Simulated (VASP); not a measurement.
**Al3Si2P3: single point with PBEsol**

The system is Al3Si2P3.

```
Si P Al
1.0
     2.73500   -2.73500    0.00000
     0.00000    0.00000    5.47000
    -5.45372   -5.45372    0.00000
Si P Al
2 3 3
Direct
  0.00000 0.00000 0.00000
  0.50000 0.75000 0.00000
  0.00000 0.25000 0.74925
  0.00000 0.25000 0.24776
  0.50000 0.75000 0.49851
  0.00000 0.00000 0.49851
  0.50000 0.50000 0.74925
  0.50000 0.50000 0.24776
```

| Property | Result |
| --- | --- |
| Program | VASP 6.6.1 |
| Task | single point |
| Functional | PBEsol |
| Potentials or basis | VASP PAW PBE potentials, release 64 (Si, P, Al) |
| Cutoff | 400 eV |
| k mesh | 6 × 4 × 3 |
| Occupations | fermi-dirac, width 0.05 eV |
| Spin | no spin polarisation |

- Pressure: 0.5 GPa
- Largest force: 1.158 eV/Å
- Band gap on the k mesh: 0.78 eV

Forces in eV/Å, atoms in the order of the input:
```
Si   0.062  0.062  0.169
Si   0.109  0.109  1.148
P   -0.350 -0.350 -0.354
P    0.292  0.292 -0.301
P   -0.006 -0.006 -0.212
Al  -0.008 -0.008 -0.394
Al   0.276  0.276  0.015
Al  -0.374 -0.374 -0.071
```

Stress tensor (GPa, compression positive):
```
0.59 0.57 0.04
0.57 0.59 0.04
0.04 0.04 0.24
```

Levels at points of the mesh, in eV from the valence-band top:
```
           k point  band 12  band 13  band 14  band 15  band 16  band 17  band 18  band 19  band 20  band 21
(0.00, 0.00, 0.00)    -1.49    -1.23    -0.29    -0.21     0.00     0.78     1.49     2.81     3.04     3.11
(0.50, 0.00, 0.00)    -2.93    -2.42    -2.21    -1.86    -0.33     0.78     0.97     1.09     1.88     2.50
(0.00, 0.50, 0.00)    -1.59    -1.42    -1.12    -0.87    -0.59     1.29     1.74     2.11     2.53     3.36
(0.50, 0.50, 0.00)    -3.20    -1.82    -1.43    -0.92    -0.28     1.24     2.76     3.45     3.65     3.71
```

Wall time 74 s on 1 thread of Intel Xeon 8481C (shared host), peak memory 0.24 GiB.

Caveat: the PAW data sets were made with another functional, which shifts forces and pressure a little. A k mesh can miss the band edges.
